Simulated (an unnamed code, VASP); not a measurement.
**MgZnTe2: VASP beside the unnamed code**

Contents of INCAR:

```
SYSTEM = MgZnTe2
PREC = Accurate ; ENCUT = 600
EDIFF = 1E-7 ; ISMEAR = 0
SIGMA = 0.1 ; LREAL = .FALSE.
LASPH = .TRUE. ; NELM = 120
ALGO = Normal ; ISIF = 3
LWAVE = .FALSE. ; LCHARG = .FALSE.
GGA = PE ; IBRION = 2
NSW = 90 ; EDIFFG = -0.04
GGA_COMPAT = .FALSE. ; NELMIN = 4
```

File KPOINTS:

```
regular mesh
0
G
  4 4 4
  0 0 0
```

Contents of POSCAR:

```
MgZnTe2
1.0
    4.1460582200      0.0000000000      0.0000000000
    0.0000000000      4.1460582200      0.0000000000
    0.0000000000      0.0000000000      5.8634117600
Mg Zn Te
1 1 2
Direct
    0.5000000000      0.5000000000      0.5000000000
    0.0000000000      0.0000000000      0.0000000000
    0.5000000000      0.0000000000      0.7500000000
    0.0000000000      0.5000000000      0.2500000000
```

Input for the unnamed code:

```yaml
crystal:
  lattice:
    - [4.14605822, 0.0, 0.0]
    - [0.0, 4.14605822, 0.0]
    - [0.0, 0.0, 5.86341176]
  atoms:
    - { symbol: Mg, position: [0.5, 0.5, 0.5] }
    - { symbol: Zn, position: [0.0, 0.0, 0.0] }
    - { symbol: Te, position: [0.5, 0.0, 0.75] }
    - { symbol: Te, position: [0.0, 0.5, 0.25] }
basis:
  ecutwfc: 420
kpoints:
  mp_grid: { grid: [4, 4, 4] }
hamiltonian:
  xc: pbe
scf:
  occupations: { method: gaussian, width: 0.1 }
  lower_state_search: "off"
output:
  forces: true
  stress: true
  eigenvalues: true
relax:
  adjacent_minimum: "off"
  f_tol: 0.04
  max_steps: 70
  cell: { stress_tol: 0.4 }
```

Alike in both runs: task relaxation of cell and atoms; functional PBE; k mesh 4 × 4 × 4; occupations gaussian, width 0.1 eV; no spin polarisation.

|  | VASP | unnamed code |
| --- | --- | --- |
| version | VASP 6.6.1 | unnamed code |
| potentials or method | VASP PAW PBE potentials, release 64 (Mg, Zn, Te), cutoff 600 eV | scalar-relativistic, plane waves, PAW |
| valence electrons in the cell | 26 | 54 |

The unnamed code gave:

* gap on the k mesh at the Fermi level, each at its own relaxed structure (eV): 1.49
* relaxed volume (Å³/atom): 31.85
* relaxed cell length with the largest relative difference (Å): 4.480

**Question.** Which values does VASP return?

**Answer.** gap on the k mesh at the Fermi level, each at its own relaxed structure (eV): 1.45; relaxed volume (Å³/atom): 32.02; relaxed cell length with the largest relative difference (Å): 4.499.

VASP's potentials hold 26 valence electrons a cell and the unnamed code's 54, so a difference there can come from the potentials and not from the codes.

Neither program's run includes spin-orbit coupling. Noted on VASP's run: the volume moved by over 15 %.

Cost of the runs:

- unnamed code: 13 s of wall time on 1 thread of an AMD EPYC 9R45 (Zen 5), started by `dft run input.yaml --threads 1 --pin off --max-ram 2560MiB --backend cpu --events-out ev --progress --plain --runs-dir out`.

Each run was timed once on a shared host, so it is rough. The unnamed code's time covers its whole relaxation, of 5 steps. The unnamed code was a development build. These times show the scale of the cost.
